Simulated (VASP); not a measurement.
# SeH2 in VASP: further runs

Runs on SeH2. Level: PBE. Tasks: single point, relaxation of the atoms.

All numbers are computed with VASP 6.6.1; they aren't measurements. Logs are shortened: lines on timing, memory, paths and dates and some standing lists are left out, and cuts for length are marked.

### 1 The cell of the first run

The cell holds a molecule in a box, 3 atoms: a = 14.000 Å, b = 14.500 Å, c = 15.000 Å, α = 90.00°, β = 90.00°, γ = 90.00°.

### 2 Single point, PBE

INCAR

```
SYSTEM = H2Se
ALGO = Normal ; EDIFF = 1E-6
ENCUT = 520 ; GGA = PE
ISIF = 2 ; ISMEAR = 0
ISYM = 0 ; LASPH = .True.
LCHARG = .True. ; LELF = .True.
LREAL = .False. ; LVHAR = .True.
LWAVE = .False. ; NBANDS = 11
NELM = 80 ; PREC = Accurate
SIGMA = 0.005
```

KPOINTS

```
k-points
0
Gamma
  1 1 1
  0 0 0
```

POSCAR

```
H2Se
1.0
   14.0000000000      0.0000000000      0.0000000000
    0.0000000000     14.5000000000      0.0000000000
    0.0000000000      0.0000000000     15.0000000000
Se H
1 2
Direct
    0.4984536122      0.5364491393      0.5003010801
    0.4252691722      0.4630019413      0.4991768854
    0.5748556590      0.4661145807      0.5008307533
```

Potentials or basis: VASP PAW PBE potentials, release 64 (Se, H).

The run is started by

```
$ cat potpaw_PBE.64/Se/POTCAR potpaw_PBE.64/H/POTCAR > POTCAR
$ mpirun -np 1 vasp_gam > vasp.out
```

OUTCAR:

```text
SYSTEM = H2Se
   EDIFF = 1E-6
   ENCUT = 520
   GGA = PE
   ISIF = 2
   ISMEAR = 0
   ISYM = 0
   LASPH = .True.
   LREAL = .False.
   NELM = 80
   PREC = Accurate

 ion  position               nearest neighbor table
   1  0.498  0.536  0.500-   2 1.48   3 1.48
   2  0.425  0.463  0.499-   1 1.48
   3  0.575  0.466  0.501-   1 1.48

IMPORTANT INFORMATION: All symmetrisations will be switched off!
NOSYMM: (Re-)initialisation of all symmetry stuff for point group C_1.

----------------------------------------------------------------------------------------

                                     Primitive cell

  volume of cell :    3045.0000

  direct lattice vectors                    reciprocal lattice vectors
    14.000000000  0.000000000  0.000000000     0.071428571  0.000000000  0.000000000
     0.000000000 14.500000000  0.000000000     0.000000000  0.068965517  0.000000000
     0.000000000  0.000000000 15.000000000     0.000000000  0.000000000  0.066666667

  length of vectors
    14.000000000 14.500000000 15.000000000     0.071428571  0.068965517  0.066666667

  position of ions in fractional coordinates (direct lattice)
     0.498453612  0.536449139  0.500301080
     0.425269172  0.463001941  0.499176885
     0.574855659  0.466114581  0.500830753

  ion indices of the primitive-cell ions
   primitive index   ion index
                 1           1
                 2           2
                 3           3

----------------------------------------------------------------------------------------

 KPOINTS: k-points

Automatic generation of k-mesh.
 Grid dimensions read from file:
 generate k-points for:    1    1    1

 Generating k-lattice:

  Cartesian coordinates                     Fractional coordinates (reciprocal lattice)
     0.071428571  0.000000000  0.000000000     1.000000000  0.000000000  0.000000000
     0.000000000  0.068965517  0.000000000     0.000000000  1.000000000  0.000000000
     0.000000000  0.000000000  0.066666667     0.000000000  0.000000000  1.000000000

  Length of vectors
     0.071428571  0.068965517  0.066666667

  Shift w.r.t. Gamma in fractional coordinates (k-lattice)
     0.000000000  0.000000000  0.000000000

 Subroutine IBZKPT returns following result:
 ===========================================

 Found      1 irreducible k-points:

 Following reciprocal coordinates:
            Coordinates               Weight
  0.000000  0.000000  0.000000      1.000000
   k-points           NKPTS =      1   k-points in BZ     NKDIM =      1   number of bands    NBANDS=     11
   number of dos      NEDOS =    301   number of ions     NIONS =      3
   total plane-waves  NPLWV = ******
   dimension x,y,z NGX =   108 NGY =  108 NGZ =  112
   dimension x,y,z NGXF=   216 NGYF=  216 NGZF=  224
   ions per type =               1   2
   NGX,Y,Z   is equivalent  to a cutoff of  12.82, 12.38, 12.41 a.u.
   NGXF,Y,Z  is equivalent  to a cutoff of  25.65, 24.76, 24.83 a.u.
 SYSTEM =  H2Se
   PREC   = accura    normal or accurate (medium, high low for compatibility)
   ISTART =      0    job   : 0-new  1-cont  2-samecut
   ICHARG =      2    charge: 1-file 2-atom 10-const
   ISPIN  =      1    spin polarized calculation?
   LNONCOLLINEAR =      F non collinear calculations
   LSORBIT =      F    spin-orbit coupling
   LASPH  =      T    aspherical Exc in radial PAW
   ENCUT  =  520.0 eV  38.22 Ry    6.18 a.u.  26.03 26.96 27.89*2*pi/ulx,y,z
   NELM   =     80;   NELMIN=  2; NELMDL= -5     # of ELM steps
   EDIFF  = 0.1E-05   stopping-criterion for ELM
   LREAL  =      F    real-space projection
   EDIFFG = 0.1E-04   stopping-criterion for IOM
   NSW    =      0    number of steps for IOM
   IBRION =     -1    ionic relax: 0-MD 1-quasi-New 2-CG
   NFREE  =      0    steps in history (QN), initial steepest desc. (CG)
   ISIF   =      2    stress and relaxation
   ISYM   =      0    0-nonsym 1-usesym 2-fastsym
   POTIM  = 0.5000    time-step for ionic-motion
   TEBEG  =    0.0;   TEEND  =   0.0 temperature during run
   PSTRESS=    0.0 pullay stress
   NELECT =       8.0000    total number of electrons
   NUPDOWN=      -1.0000    fix difference up-down
   EMIN   =  10.00;   EMAX   =-10.00  energy-range for DOS
   EFERMI =   0.00;   METHOD = LEGACY
   ISMEAR =     0;   SIGMA  =   0.01  broadening in eV -4-tet -1-fermi 0-gaus
   EFERMI_NEDOS =   21; number of points for ismear=-14 and -15
   IALGO  =     38    algorithm
   IMIX   =      4    mixing-type and parameters
     AMIX     =   0.40;   BMIX     =  1.00
     AMIX_MAG =   1.60;   BMIX_MAG =  1.00
  volume/ion in A,a.u.               =    1015.00      6849.56
  Fermi-wavevector in a.u.,A,eV,Ry     =   0.225896  0.426882  0.694293  0.051029
  Thomas-Fermi vector in A             =   1.013464
   LORBIT       =      0    0 simple, 1 ext, 2 COOP (PROOUT), +10 PAW based schemes
   GGA     = PE    functional components
   LHFCALC =     F    Hartree Fock is set to
   AEXX    =    0.0000 exact exchange contribution
   IVDW    =     0    specifies the selected vdW correction
   LEPSILON=     F    determine dielectric tensor
   LRPA    =     F    only Hartree local field effects (RPA)
 non-spin polarized calculation
 Gauss-broadening in eV      SIGMA  =   0.01
  energy-cutoff  :      520.00
  volume of cell :     3045.00
 maximum number of plane-waves:     40942
 NGX is ok and might be reduce to   108
   NGX = 53   NGY = 53   NGZ = 55

 number of electron       7.9999999 magnetization

 Free energy of the ion-electron system (eV)
  ---------------------------------------------------
  ext. energy  EPLUGINS =         0.00000000
  ---------------------------------------------------
  free energy    TOTEN  =       -10.11973426 eV

  energy without entropy =      -10.11973426  energy(sigma->0) =      -10.11973426

 E-fermi :  -5.7871     XC(G=0):  -0.3235

 val. band max:       -5.8587772542   @ k =   0.0000   0.0000   0.0000
 cond. band min:      -1.0473309021   @ k =   0.0000   0.0000   0.0000
 fundamental gap:      4.8114463521
 Fermi energy:        -5.7870765005

 k-point     1 :       0.0000    0.0000    0.0000
  band No.  band energies     occupation
      1     -18.1700      2.00000
      2     -10.1978      2.00000
      3      -8.8167      2.00000
      4      -5.8588      2.00000
      5      -1.0473      0.00000
      6      -0.9095      0.00000
      7       0.1347      0.00000
      8       0.4694      0.00000
      9       0.4791      0.00000
     10       0.5047      0.00000
     11       0.6324      0.00000

------------------------ aborting loop because EDIFF is reached ----------------------------------------

  FORCE on cell =-STRESS in cart. coord.  units (eV):
  Direction    XX          YY          ZZ          XY          YZ          ZX
  --------------------------------------------------------------------------------------
  -------------------------------------------------------------------------------------
  Total        0.0455021      0.0541478     -0.0251002     -0.0001286      0.0003683      0.0008463
  in kB        0.0239417      0.0284908     -0.0132069     -0.0000677      0.0001938      0.0004453
  external PRESSURE =       0.0130752 kB  Pullay stress =       0.0000000 kB

 VOLUME and BASIS-vectors are now :
 -----------------------------------------------------------------------------
  energy-cutoff  :      520.00
  volume of cell :     3045.00
      direct lattice vectors                 reciprocal lattice vectors
    14.000000000  0.000000000  0.000000000     0.071428571  0.000000000  0.000000000
     0.000000000 14.500000000  0.000000000     0.000000000  0.068965517  0.000000000
     0.000000000  0.000000000 15.000000000     0.000000000  0.000000000  0.066666667

 POSITION                                       TOTAL-FORCE (eV/Angst)
 -----------------------------------------------------------------------------------
      6.97835      7.77851      7.50452        -0.001545      0.075691      0.000352
      5.95377      6.71353      7.48765        -0.032243     -0.038558     -0.000665
      8.04798      6.75866      7.51246         0.033788     -0.037133      0.000314
 -----------------------------------------------------------------------------------
    total drift:                                0.000029     -0.000097      0.000050

  FREE ENERGIE OF THE ION-ELECTRON SYSTEM (eV)
  ---------------------------------------------------
  free  energy   TOTEN  =       -10.1197342566 eV

  energy  without entropy=      -10.1197342566  energy(sigma->0) =      -10.11973426
```

It took 3.6 min on 1 thread of Intel Xeon Platinum 8259CL at 2.50GHz (Skylake/Cascade Lake), shared host; peak memory 1.8 GiB.

What came out:

```yaml
Free_energy: -10.1197 eV
Largest_force: 0.076 eV/Å
Gap_between_the_frontier_levels: 4.81 eV
```

Forces in eV/Å, atoms in the order of the input:
```
Se  -0.002  0.076  0.000
H   -0.032 -0.039 -0.001
H    0.034 -0.037  0.000
```

### 3 Relaxation of the atoms, PBE

INCAR

```
SYSTEM = H2Se
ALGO     = Normal         ! electronic algorithm
EDIFF    = 1E-6           ! SCF threshold, eV
EDIFFG   = -0.01          ! ionic threshold
ENCUT    = 520            ! plane-wave cutoff, eV
GGA      = PE             ! functional
IBRION   = 2              ! ionic algorithm
ISIF     = 2              ! what is computed and relaxed
ISMEAR   = 0              ! smearing method
ISYM     = 0            
LASPH    = .True.         ! aspherical terms in the spheres
LCHARG   = .False.        ! write CHGCAR
LREAL    = .False.        ! projectors in reciprocal space
LWAVE    = .False.        ! write WAVECAR
NELM     = 60             ! most SCF steps
NSW      = 100            ! ionic steps
PREC     = Accurate       ! precision mode
SIGMA    = 0.005          ! smearing width, eV
```

KPOINTS is that of step 2.

POSCAR

```
H2Se
1.0
   14.0000000000      0.0000000000      0.0000000000
    0.0000000000     14.5000000000      0.0000000000
    0.0000000000      0.0000000000     15.0000000000
Se H
1 2
Direct
    0.4985784434      0.5378823866      0.5003087187
    0.4210224306      0.4621176134      0.4991264741
    0.5789775694      0.4655656613      0.5008735259
```

Potentials or basis: VASP PAW PBE potentials, release 64 (Se, H).

The run is started by

```
$ cat potpaw_PBE.64/Se/POTCAR potpaw_PBE.64/H/POTCAR > POTCAR
$ mpirun -np 1 vasp_gam > vasp.out
```

Wall time 12 min (1 thread of Intel Xeon Platinum 8259CL at 2.50GHz (Skylake/Cascade Lake), shared host); peak memory 1.8 GiB.

The run converged. Its results:

```
Free energy                     : -10.1199 eV
Energy gained by relaxing       : 23.7 meV/atom
Ionic steps                     : 7
Gap between the frontier levels : 4.80 eV
```

Forces in eV/Å, atoms in the order of the input:
```
Se   0.000  0.000  0.000
H    0.002  0.000  0.000
H   -0.002  0.000  0.000
```

The path:
```
step  energy change (eV)  largest force (eV/Å)  pressure (GPa)
   1              0.0000                1.3687           -0.06
   2             -0.0298                1.3868            0.04
   3             -0.0632                0.1919           -0.01
   4             -0.0667                0.1428            0.00
   5             -0.0711                0.0746            0.00
   6             -0.0708                0.1349            0.00
   7             -0.0712                0.0023            0.00
```

Final structure:
```
CELL_PARAMETERS angstrom
14.00000 0.00000 0.00000
0.00000 14.50000 0.00000
0.00000 0.00000 15.00000
ATOMIC_POSITIONS crystal
Se 0.49845 0.53656 0.50030
H 0.42519 0.46294 0.49917
H 0.57494 0.46607 0.50083
```

Levels at points of the mesh, in eV from the valence-band top:
```
           k point  band 1  band 2  band 3  band 4  band 5  band 6  band 7  band 8
(0.00, 0.00, 0.00)  -12.30   -4.33   -2.96    0.00    4.80    4.93    6.00    6.33
```
